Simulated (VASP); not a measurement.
Here is a VASP 6.6.1 calculation.

The input POSCAR:

```
Li5NbO5
1.0
    4.8361161661     -2.0050601294      0.0023368330
    4.8361161661      2.0050601294      0.0023368330
   -1.8660105163      0.0000000000      5.4785718662
Li Nb O
5 1 5
Direct
    0.7125211951      0.7125211951      0.3443682403
    0.6909067330      0.6909067330      0.8616028655
    0.0000000000      0.0000000000      0.5000000000
    0.3090932670      0.3090932670      0.1383971345
    0.2874788049      0.2874788049      0.6556317597
    0.0000000000      0.0000000000      0.0000000000
    0.8537799533      0.8537799533      0.1737288567
    0.8423584656      0.8423584656      0.6820998110
    0.5000000000      0.5000000000      0.0000000000
    0.1576415344      0.1576415344      0.3179001890
    0.1462200467      0.1462200467      0.8262711433
```

The input INCAR.step1:

```
SYSTEM = Li5NbO5
ALGO = Normal
EDIFF = 1E-4
ENCUT = 520
GGA = PE
ISMEAR = 0
LASPH = .TRUE.
LCHARG = .FALSE.
LREAL = .FALSE.
LWAVE = .TRUE.
NBANDS = 40
NELM = 100
PREC = Accurate
SIGMA = 0.02
```

INCAR.step2

```
SYSTEM = Li5NbO5
ALGO = Normal
EDIFF = 1E-6
ENCUT = 520
ISIF = 2
ISMEAR = 0
ISTART = 1
LASPH = .TRUE.
LCHARG = .FALSE.
LMIXTAU = .TRUE.
LREAL = .FALSE.
LWAVE = .FALSE.
METAGGA = R2SCAN
NBANDS = 40
NELM = 100
PREC = Accurate
SIGMA = 0.02
```

The input KPOINTS:

```
k-points
0
G
  6 6 4
  0 0 0
```

Potentials or basis: VASP PAW PBE potentials, release 64 (Li_sv, Nb_sv, O).

Launch:

```console
$ cat potpaw_PBE.64/Li_sv/POTCAR potpaw_PBE.64/Nb_sv/POTCAR potpaw_PBE.64/O/POTCAR > POTCAR
$ cp INCAR.step1 INCAR
$ mpirun -np 1 vasp_std > vasp.out
$ cp INCAR.step2 INCAR
$ mpirun -np 1 vasp_std > vasp.out
```

(1) Predict the largest force.

(2) Estimate the band gap on the k mesh.

Answers

(1) 0.047 eV/Å.

(2) 3.62 eV (least direct gap 3.68 eV).

Caveat: the PAW data sets were made with another functional, which shifts forces and pressure a little.

Time and hardware: the r2SCAN single point behind this (11 atoms in its input) needed 15 min of wall time on one MPI rank of Intel Xeon Platinum 8488C (Sapphire Rapids). The host was shared, so the time is rough.
